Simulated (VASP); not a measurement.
Here is a VASP 6.6.1 calculation.

INCAR

```
  PREC = Accurate
  ENCUT = 520
  EDIFF = 1E-7
  ISMEAR = -1
  SIGMA = 0.1
  LREAL = False
  LASPH = True
  NELM = 100
  ALGO = Normal
  ISIF = 2
  LWAVE = False
  LCHARG = False
  GGA = B5
  ALDAX = 1.0
  AGGAX = 1.0
  AGGAC = 1.0
  ALDAC = 0.0
  NBANDS = 24
```

KPOINTS

```
regular mesh
0
Gamma
  16 16 5
```

The input POSCAR:

```
Fe
1.0
    2.4845588063      0.0000000000      0.0000000000
   -1.2422794032      2.1516910434      0.0000000000
    0.0000000000      0.0000000000      7.9878117839
Fe
4
Direct
    0.0000000000      0.0000000000      0.0000000000
    0.0000000000      0.0000000000      0.5000000000
    0.3333333333      0.6666666667      0.2500000000
    0.6666666667      0.3333333333      0.7500000000
```

Potentials or basis: VASP PAW PBE potentials, release 64 (Fe).

Run with:

```sh
$ cat potpaw_PBE.64/Fe/POTCAR > POTCAR
$ mpirun -np 1 vasp_std > vasp.out
```

**Question.** What does it give for the pressure?

**Answer.** 0.1 GPa.

**Question.** Predict the band gap on the k mesh.

**Answer.** Zero (bands 16 and 17 overlap by 1.69 eV).

Stress tensor (GPa, compression positive):
```
0.12 0.00 0.00
0.00 0.12 0.00
0.00 0.00 0.02
```

Caveat: the PAW data sets were made with another functional, which shifts forces and pressure a little; the run has no spin polarisation. Spin polarisation is off, so any magnetic state and its effect on volume and gap are missing.

Cost: the BLYP single point behind this (4 atoms in its input) took 2.2 min of wall time on one MPI rank of Intel Xeon 8259CL. The host was shared with other jobs, which can slow a run.
